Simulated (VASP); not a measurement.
A run of VASP 6.6.1 is set up as follows.

File POSCAR:

```
GeCCl2
1.0
    3.3707199490      0.0000000000      0.0000000000
   -1.6853599745      2.9191291049      0.0000000000
    0.0000000000      0.0000000000     32.7574666640
C Ge Cl
1 1 2
Direct
    0.3333333333      0.6666666667      0.3137727492
    0.6666666667      0.3333333333      0.2956253825
    0.3333333333      0.6666666667      0.3690194296
    0.6666666667      0.3333333333      0.2307296663
```

The input INCAR.step1:

```
PREC = Accurate
ENCUT = 580
ISMEAR = 0
SIGMA = 0.01
LREAL = False
LASPH = True
NELM = 120
LDIPOL = True
IDIPOL = 3
DIPOL = 0.5 0.5 0.302
NBANDS = 24
GGA = PE
ALGO = Normal
EDIFF = 1E-5
LWAVE = True
LCHARG = False
GGA_COMPAT = False
NELMDL = -8
```

Contents of INCAR.step2:

```
PREC = Accurate
ENCUT = 580
EDIFF = 1E-6
ISMEAR = 0
SIGMA = 0.01
LREAL = False
LASPH = True
NELM = 120
ALGO = Normal
ISIF = 2
LWAVE = False
LCHARG = False
LDIPOL = True
IDIPOL = 3
DIPOL = 0.5 0.5 0.302
METAGGA = R2SCAN
LMIXTAU = True
NBANDS = 24
ISTART = 1
GGA_COMPAT = False
```

The input KPOINTS:

```
regular mesh
0
Gamma
  6 6 1
```

Potentials or basis: VASP PAW PBE potentials, release 64 (C, Ge_d, Cl).

The run is started by

```bash
$ cat potpaw_PBE.64/C/POTCAR potpaw_PBE.64/Ge_d/POTCAR potpaw_PBE.64/Cl/POTCAR > POTCAR
$ cp INCAR.step1 INCAR
$ mpirun -np 1 vasp_std > vasp.out
$ cp INCAR.step2 INCAR
$ mpirun -np 1 vasp_std > vasp.out
```

(1) What does it give for the largest force?

(2) Estimate the band gap on the k mesh.

## Answers

(1) 0.084 eV/Å.

(2) 2.03 eV.

Caveat: the PAW data sets were made with another functional, which shifts forces and pressure a little.

Run time: the r2SCAN single point behind this (4 atoms in its input) took 9.4 min of wall time on one MPI rank of Intel Xeon 8481C. The host was shared with other jobs.
